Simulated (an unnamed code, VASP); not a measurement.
**BaTiO3: VASP beside the unnamed code**

```
Ba Ti O
1.0
     4.04588    0.00000    0.00000
     0.00000    4.04588    0.00000
     0.00000    0.00000    4.04588
Ba Ti O
1 1 3
Direct
  0.50000 0.50000 0.50000
  0.00000 0.00000 0.00000
  0.50000 0.00000 0.00000
  0.00000 0.50000 0.00000
  0.00000 0.00000 0.50000
```

Alike in both runs: task single point; functional PBE; k mesh 8 × 8 × 8; occupations gaussian, width 0.05 eV; no spin polarisation.

|  | VASP | unnamed code |
| --- | --- | --- |
| version | VASP 6.6.1 | unnamed code |
| potentials or method | VASP PAW PBE potentials, release 64 (Ba_sv, Ti_sv, O_h) | scalar-relativistic, plane waves, PAW |
| plane-wave cutoff (eV) | 1340 | 420 |
| valence electrons in the cell | 40 | 40 |

|  | VASP | unnamed code | unnamed code less VASP |
| --- | --- | --- | --- |
| gap on the k mesh at the Fermi level (eV) | 1.68 | 1.74 | +0.057 |
| least direct gap on the mesh (eV) | 1.86 | 1.88 | +0.023 |
| pressure (GPa) | -1.7 | -3.1 | -1.42 |

With one functional, cell and mesh, what is left measures potentials, basis and numerics.

Neither program's run includes spin-orbit coupling.

Run times:

- unnamed code: 4.4 s of wall time on 1 thread of an Intel Xeon at 2.7 GHz, started by `dft run input.yaml --threads 1 --pin off --max-ram 2560MiB --backend cpu --events-out ev --progress --plain --runs-dir out`.

Each time is that of a single run on a host shared with other jobs, which can slow it. A time includes anything else that the run computed. The unnamed code was a development build. These times show the scale of the cost.
